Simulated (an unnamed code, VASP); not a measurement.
**Two plane-wave programs on Nb3C5**

```
Nb C
1.0
    -1.62024    1.62024    7.98188
     1.62024   -1.62024    7.98188
     1.62024    1.62024   -7.98188
Nb C
3 5
Direct
  0.00000 0.00000 0.00000
  0.64135 0.64135 0.00000
  0.35865 0.35865 0.00000
  0.13775 0.13775 0.00000
  0.22357 0.22357 0.00000
  0.86225 0.86225 0.00000
  0.77643 0.77643 0.00000
  0.50000 0.50000 0.00000
```

Alike in both runs: functional PBE; k mesh 6 × 6 × 6; occupations gaussian, width 0.2 eV; no spin polarisation.

The unnamed code relaxed the structure, and its values are those at the end. VASP's run is a single point on that final structure, the one shown.

|  | VASP | unnamed code |
| --- | --- | --- |
| version | VASP 6.6.1 | unnamed code |
| potentials or method | VASP PAW PBE potentials, release 64 (Nb_sv, C_h) | scalar-relativistic, plane waves, PAW |
| plane-wave cutoff (eV) | 1300 | 420 |
| valence electrons in the cell | 59 | 59 |

```csv
,VASP,unnamed code,unnamed code less VASP
gap on the k mesh at the Fermi level (eV),none,none,-
pressure (GPa),-0.9,-0.5,+0.42
rms of the force components (eV/Å),0.019,0.019,+0.0007
```

A gap of «none» marks a metal or a gap that the smearing closes. The functional is the same, so the differences come from potentials, cutoffs and numerics.

The k mesh is coarse, so the values compare programs but aren't converged.

Cost of the runs:

|  | unnamed code | VASP |
| --- | --- | --- |
| wall time | 63 s | not given |
| run on | 1 thread | 1 core |
| processor | Arm Neoverse V2 | Intel Xeon Platinum 8259CL (Skylake/Cascade Lake) |
| launch command | `dft run input.yaml --threads 1 --pin off --max-ram 2560MiB --backend cpu --events-out ev --progress --plain --runs-dir out` | `mpirun -np 1 vasp_std > vasp.out` |

Each run was timed once on a shared host, so it is rough. The unnamed code's time covers its whole relaxation, of 8 steps. The unnamed code was a development build.
